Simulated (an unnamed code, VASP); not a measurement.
**One calculation of TiNi, two programs**

INCAR

```
SYSTEM = TiNi
PREC = Accurate ; ENCUT = 520
EDIFF = 1E-6 ; ISMEAR = -1
SIGMA = 0.05 ; LREAL = .FALSE.
LASPH = .TRUE. ; NELM = 150
ALGO = Fast ; ISIF = 2
LWAVE = .FALSE. ; LCHARG = .FALSE.
ISPIN = 2 ; MAGMOM = 1 1 1 1
LORBIT = 11 ; LMAXMIX = 4
GGA = PS ; NBANDS = 34
```

File KPOINTS:

```
regular mesh
0
G
  7 7 7
  0 0 0
```

POSCAR

```
TiNi
1.0
    3.8219460000      0.0000000000      0.0000000000
    0.0000000000      3.8219460000      0.0000000000
    0.0000000000      0.0000000000      3.6362500000
Ni Ti
2 2
Direct
    0.0000000000      0.0000000000      0.0000000000
    0.5000000000      0.5000000000      0.0000000000
    0.5000000000      0.0000000000      0.5191990000
    0.0000000000      0.5000000000      0.4808010000
```

File input.yaml:

```yaml
crystal:
  lattice:
    - [3.821946, 0.0, 0.0]
    - [0.0, 3.821946, 0.0]
    - [0.0, 0.0, 3.63625]
  atoms:
    - { symbol: Ni, position: [0.0, 0.0, 0.0], spin: 1.0 }
    - { symbol: Ni, position: [0.5, 0.5, 0.0], spin: 1.0 }
    - { symbol: Ti, position: [0.5, 0.0, 0.519199], spin: 1.0 }
    - { symbol: Ti, position: [0.0, 0.5, 0.480801], spin: 1.0 }
hamiltonian:
  xc: pbesol
  pseudopotentials: { kind: paw }
magnetization:
  spin_polarized: true
kpoints:
  mp_grid: { grid: [7, 7, 7] }
scf:
  occupations: { method: fermi_dirac, width: 0.05 }
output:
  forces: true
  stress: true
  eigenvalues: true
```

Alike in both runs: task single point; functional PBEsol; k mesh 7 × 7 × 7; occupations fermi-dirac, width 0.05 eV; collinear spin.

|  | VASP | unnamed code |
| --- | --- | --- |
| version | VASP 6.6.1 | unnamed code |
| potentials or method | VASP PAW PBE potentials, release 64 (Ni, Ti_sv) | unnamed-code PAW |
| plane-wave cutoff (eV) | 520 | 420 |
| valence electrons in the cell | 44 | 60 |

The unnamed code gave:

- gap on the k mesh at the Fermi level (eV): none
- pressure (GPa): -5.1
- traceless stress, the component that is largest in VASP (GPa): -2.57
- rms of the force components (eV/Å): 0.041
- net moment per atom (μB): 0.00

What did VASP give for the same quantities?

gap on the k mesh at the Fermi level (eV): none; pressure (GPa): -5.2; traceless stress, the component that is largest in VASP (GPa): -2.70; rms of the force components (eV/Å): 0.039; net moment per atom (μB): 0.00.

VASP's potentials were made for PBE, not for PBEsol. Atom by atom the forces differ by 0.002 eV/Å (rms over components). A gap of «none» marks a metal or a gap that the smearing closes. VASP's potentials hold 44 valence electrons a cell and the unnamed code's 60, so a difference there can come from the potentials and not from the codes.

Cost of the runs:

|  | VASP | unnamed code |
| --- | --- | --- |
| wall time | not given | 20 s |
| run on | 1 core | 1 thread |
| processor | Intel Xeon 6975P-C (Granite Rapids) | Intel Xeon at 2.3 GHz |
| launch command | `mpirun -np 1 vasp_std > vasp.out` | `dft run input.yaml --threads 1 --pin off --max-ram 3584MiB --backend cpu --events-out ev --progress --plain --runs-dir out` |

Each time is that of a single run on a shared host, so it is rough. A time includes anything else that the run computed. The unnamed code was a development build.
